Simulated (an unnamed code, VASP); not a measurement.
# Au: VASP beside the unnamed code

```
Au
1.0
     0.00000    2.74703    2.74703
     2.74703    0.00000    2.74703
     2.74703    2.74703    0.00000
Au
2
Direct
  0.50000 0.50000 0.50000
  0.75000 0.75000 0.75000
```

Alike in both runs: task relaxation of cell and atoms; functional PBE; k mesh 6 × 6 × 6; occupations gaussian, width 0.1 eV; no spin polarisation.

|  | VASP | unnamed code |
| --- | --- | --- |
| version | VASP 6.6.1 | unnamed code |
| potentials or method | VASP PAW PBE potentials, release 64 (Au), cutoff 600 eV | scalar-relativistic, plane waves, PAW |
| valence electrons in the cell | 22 | 38 |

The unnamed code gave:

```
gap on the k mesh at the Fermi level, each at its own relaxed structure (eV) : none
relaxed volume (Å³/atom)                                                     : 29.27
relaxed length of the cell vector where the two differ most in proportion (Å)              : 4.358
```

**Question.** Estimate VASP's values.

**Answer.** gap on the k mesh at the Fermi level, each at its own relaxed structure (eV): none; relaxed volume (Å³/atom): 29.35; relaxed length of the cell vector where the two differ most in proportion (Å): 4.362.

A gap of «none» marks a metal or a gap that the smearing closes. VASP's potentials hold 22 valence electrons a cell and the unnamed code's 38, so a difference there can come from the potentials and not from the codes.

Spin-orbit coupling is off throughout. Noted on VASP's run: the volume moved by over 15 %.
